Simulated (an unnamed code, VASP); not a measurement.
Pb: VASP beside the unnamed code

```
CELL_PARAMETERS angstrom
3.58606 0.00000 0.00000
-1.79303 3.10562 0.00000
0.00000 0.00000 11.64508
ATOMIC_POSITIONS crystal
Pb 0.00000 0.00000 0.00000
Pb 0.00000 0.00000 0.50000
Pb 0.33333 0.66667 0.25000
Pb 0.66667 0.33333 0.75000
```

Alike in both runs: task single point; functional LDA; k mesh 12 × 12 × 4; occupations fermi-dirac, width 0.1 eV; no spin polarisation.

|  | VASP | unnamed code |
| --- | --- | --- |
| version | VASP 6.6.1 | unnamed code |
| potentials or method | VASP PAW LDA potentials, release 64 (Pb_d) | plane waves (420 eV) with PAW, scalar-relativistic |
| plane-wave cutoff (eV) | 520 | 420 |
| valence electrons in the cell | 56 | 56 |

|  | VASP | unnamed code | unnamed code less VASP |
| --- | --- | --- | --- |
| pressure (GPa) | -4.4 | -4.4 | -0.02 |
| traceless stress, the component that is largest in VASP (GPa) | 0.13 | 0.12 | -0.006 |

The unnamed code warns that its potentials were made for another functional, while VASP's fit it. LDA's correlation is that of Perdew and Zunger in VASP and of Perdew and Wang (1992) in the unnamed code.

Spin-orbit coupling is off throughout.

How long it took:

|  | VASP | unnamed code |
| --- | --- | --- |
| wall time | not given | 14 s |
| run on | 1 core | 2 threads |
| processor | Intel Xeon Platinum 8259CL (Skylake/Cascade Lake) | Arm Neoverse N1 |
| launch command | `mpirun -np 1 vasp_std > vasp.out` | `dft run input.yaml --threads 2 --pin off --max-ram 5120MiB --backend cpu --events-out ev --progress --plain --runs-dir out` |

Each time is that of a single run on a shared host, so it is rough. A run may also have computed things that aren't shown. The unnamed code was a development build. These times show the scale of the cost.
